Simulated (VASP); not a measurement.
Write the native input for VASP 6.6.1 that does the following.

```yaml
Task: band structure
Functional: TPSS
Potentials_or_basis: VASP PAW PBE potentials, release 64 (Y_sv, N)
Cutoff: 460 eV
k_mesh: 6 × 6 × 6
Occupations: gaussian, width 0.03 eV
Spin: no spin polarisation
Tolerance_level: screening
Purpose: bands
Route: KPOINTS_OPT
Further_INCAR_settings: ALGO = Normal; EDIFF = 1e-06; NBANDS = 20
```

The structure of YN lies in POSCAR:

```
YN
1.0
    0.0000000000      2.4385000000      2.4385000000
    2.4385000000      0.0000000000      2.4385000000
    2.4385000000      2.4385000000      0.0000000000
Y N
1 1
Direct
    0.0000000000      0.0000000000      0.0000000000
    0.5000000000      0.5000000000      0.5000000000
```

One way to write it, as run:

INCAR

```
METAGGA = TPSS ; ISMEAR = 0
SIGMA = 0.03 ; LWAVE = F
LCHARG = F ; NBANDS = 20
PREC = Accurate ; LASPH = T
LREAL = F ; ALGO = Normal
EDIFF = 1E-6 ; NELM = 120
GGA_COMPAT = F ; ENCUT = 460
EFERMI = MIDGAP ; LMAXMIX = 4
LMIXTAU = T
```

KPOINTS

```
Automatic mesh
0
Gamma
  6 6 6
  0 0 0
```

KPOINTS_OPT

```
path GXWKGLUWLK,UX
12
line-mode
reciprocal
 0.0000000000  0.0000000000  0.0000000000  G
 0.5000000000  0.0000000000  0.5000000000  X

 0.5000000000  0.0000000000  0.5000000000  X
 0.5000000000  0.2500000000  0.7500000000  W

 0.5000000000  0.2500000000  0.7500000000  W
 0.3750000000  0.3750000000  0.7500000000  K

 0.3750000000  0.3750000000  0.7500000000  K
 0.0000000000  0.0000000000  0.0000000000  G

 0.0000000000  0.0000000000  0.0000000000  G
 0.5000000000  0.5000000000  0.5000000000  L

 0.5000000000  0.5000000000  0.5000000000  L
 0.6250000000  0.2500000000  0.6250000000  U

 0.6250000000  0.2500000000  0.6250000000  U
 0.5000000000  0.2500000000  0.7500000000  W

 0.5000000000  0.2500000000  0.7500000000  W
 0.5000000000  0.5000000000  0.5000000000  L

 0.5000000000  0.5000000000  0.5000000000  L
 0.3750000000  0.3750000000  0.7500000000  K

 0.6250000000  0.2500000000  0.6250000000  U
 0.5000000000  0.0000000000  0.5000000000  X
```

Potentials or basis: VASP PAW PBE potentials, release 64 (Y_sv, N).

Run with:

```sh
$ cat potpaw_PBE.64/Y_sv/POTCAR potpaw_PBE.64/N/POTCAR > POTCAR
$ mpirun -np 1 vasp_std > vasp.out
```

Results of the run:

```yaml
Pressure: 1.8 GPa
Band_gap_on_the_k_mesh: 0.15 eV (least direct gap 0.55 eV)
Band_gap_along_the_path: 0.15 eV (least direct gap 0.55 eV)
```

Caveat: the cutoff is under 1.25 times the usual one of these potentials, so pressure, stress and relaxed cells hold a basis-set (Pulay) error; semilocal functionals underestimate gaps, and a narrow one can read as zero; the PAW data sets were made with another functional, which shifts forces and pressure a little.

It took 2.2 min on 1 thread of Intel(R) Xeon(R) Platinum 8259CL CPU @ 2.50GHz (Skylake/Cascade Lake) (shared host), peak memory 0.15 GiB.
